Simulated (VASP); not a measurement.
**Fe: single point with PBE**

The system is Fe.

```
Fe
1.0
     2.83000    0.00000    0.00000
     0.00000    2.83000    0.00000
     0.00000    0.00000    2.83000
Fe
2
Direct
  0.00000 0.00000 0.00000
  0.50000 0.50000 0.50000
```

```yaml
Program: VASP 6.6.1
Task: single point
Functional: PBE
Potentials_or_basis: VASP PAW PBE potentials, release 64 (Fe)
Cutoff: 600 eV
k_mesh: 6 × 6 × 6
Occupations: fermi-dirac, width 0.05 eV
Spin: collinear spin, ferromagnetic start
Starting_moments: "[2.2, 2.2] μB"
```

| Item | Value |
| --- | --- |
| Pressure | -1.5 GPa |
| Net moment | 4.20 μB per cell |
| Site moments | Fe +2.10 μB |
| Valence electrons inside the program's atomic spheres | Fe 7.28 |

Levels at points of the mesh, in eV from the Fermi level:
Spin up:
```tsv
k point	band 7	band 8	band 9	band 10	band 11	band 12	band 13	band 14
(0.00, 0.00, 0.00)	-1.10	-1.10	0.12	0.12	0.12	9.93	9.93	9.93
(0.50, 0.00, 0.00)	-1.86	-1.86	-1.12	-1.12	0.21	0.21	17.11	17.11
(0.50, 0.50, 0.00)	-0.91	-0.91	0.39	0.39	0.49	0.49	7.37	7.37
(0.50, 0.50, 0.50)	-0.88	-0.88	-0.88	-0.88	8.64	8.64	8.64	8.64
```
Spin down:
```csv
k point,band 2,band 3,band 4,band 5,band 6,band 7,band 8,band 9,band 10,band 11
"(0.00, 0.00, 0.00)",-3.11,-3.11,-0.48,-0.48,-0.48,1.58,1.59,2.22,2.22,2.22
"(0.50, 0.00, 0.00)",-4.14,-0.85,-0.85,-0.10,-0.10,-0.10,-0.10,0.83,0.83,2.51
"(0.50, 0.50, 0.00)",-3.73,-1.77,-1.77,0.56,0.56,1.44,1.44,1.84,1.84,2.52
"(0.50, 0.50, 0.50)",-1.93,-1.93,-1.93,-1.93,-1.93,1.89,1.89,1.89,1.89,9.46
```

It took 27 s on 1 thread of Intel Xeon 8481C, on a shared host, peak memory 0.15 GiB.

Caveat: the k points lie up to 0.37 Å⁻¹ apart.
